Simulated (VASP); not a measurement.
Input of a VASP 6.6.1 run:

The input INCAR:

```
SYSTEM = V4Cu3AgO12
PREC     = Accurate       ! precision mode
ENCUT    = 520            ! plane-wave cutoff, eV
EDIFF    = 1E-8           ! SCF threshold, eV
ISMEAR   = -1             ! smearing method
SIGMA    = 0.05           ! smearing width, eV
LREAL    = .FALSE.        ! projectors in reciprocal space
LASPH    = .TRUE.         ! aspherical terms in the spheres
NELM     = 120            ! most SCF steps
ALGO     = Normal         ! electronic algorithm
ISIF     = 2              ! what is computed and relaxed
LWAVE    = .FALSE.        ! write WAVECAR
LCHARG   = .FALSE.        ! write CHGCAR
GGA      = PE             ! functional
LEFG     = .TRUE.       
NBANDS   = 100            ! bands
GGA_COMPAT= .FALSE.
```

Contents of KPOINTS:

```
Automatic mesh
0
G
  7 7 7
  0 0 0
```

File POSCAR:

```
V4Cu3AgO12
1.0
   -3.6395200000      3.6395200000      3.6395200000
    3.6395200000     -3.6395200000      3.6395200000
    3.6395200000      3.6395200000     -3.6395200000
V Cu Ag O
4 3 1 12
Direct
    0.5000000000      0.5000000000      0.5000000000
    0.0000000000      0.0000000000      0.5000000000
    0.5000000000      0.0000000000      0.0000000000
    0.0000000000      0.5000000000      0.0000000000
    0.0000000000      0.5000000000      0.5000000000
    0.5000000000      0.0000000000      0.5000000000
    0.5000000000      0.5000000000      0.0000000000
    0.0000000000      0.0000000000      0.0000000000
    0.1889000000      0.3088000000      0.4977000000
    0.8111000000      0.6912000000      0.5023000000
    0.8111000000      0.3088000000      0.1199000000
    0.1889000000      0.6912000000      0.8801000000
    0.4977000000      0.1889000000      0.3088000000
    0.5023000000      0.8111000000      0.6912000000
    0.1199000000      0.8111000000      0.3088000000
    0.8801000000      0.1889000000      0.6912000000
    0.3088000000      0.4977000000      0.1889000000
    0.6912000000      0.5023000000      0.8111000000
    0.3088000000      0.1199000000      0.8111000000
    0.6912000000      0.8801000000      0.1889000000
```

Potentials or basis: VASP PAW PBE potentials, release 64 (V_sv, Cu, Ag, O).

Run with:

```sh
$ cat potpaw_PBE.64/V_sv/POTCAR potpaw_PBE.64/Cu/POTCAR potpaw_PBE.64/Ag/POTCAR potpaw_PBE.64/O/POTCAR > POTCAR
$ mpirun -np 1 vasp_std > vasp.out
```

Task: Estimate the band gap on the k mesh.

Result: Zero (bands 84 and 85 overlap by 0.23 eV).

Task: What does it give for the pressure?

Result: 3.4 GPa.

Task: Estimate the largest force.

Result: 0.347 eV/Å.

Forces on the atoms (eV/Å):
```
V    0.000  0.000  0.000
V    0.000  0.000  0.000
V    0.000  0.000  0.000
V    0.000  0.000  0.000
Cu   0.000  0.000  0.000
Cu   0.000  0.000  0.000
Cu   0.000  0.000  0.000
Ag   0.000  0.000  0.000
O   -0.336 -0.085  0.000
O    0.336  0.085  0.000
O   -0.336  0.085  0.000
O    0.336 -0.085  0.000
O    0.000 -0.336 -0.085
O    0.000  0.336  0.085
O    0.000 -0.336  0.085
O    0.000  0.336 -0.085
O   -0.085  0.000 -0.336
O    0.085  0.000  0.336
O    0.085  0.000 -0.336
O   -0.085  0.000  0.336
```

Caveat: the cell stands under pressure; without QUAD_EFG the Cq values of the log hold for a quadrupole moment of 1 mb, not for the nuclei; the run has no spin polarisation; semilocal functionals often make such compounds metallic where correlation or magnetic order opens a gap, which also shifts bond lengths. With open d or f shells a metallic result of PBE can be an artefact of self-interaction; +U or a hybrid may open a gap.

Timing: the VASP run behind this (20 atoms in its input) took 41 min of wall time on one MPI rank of Intel Xeon 8259CL. The host was shared with other jobs.
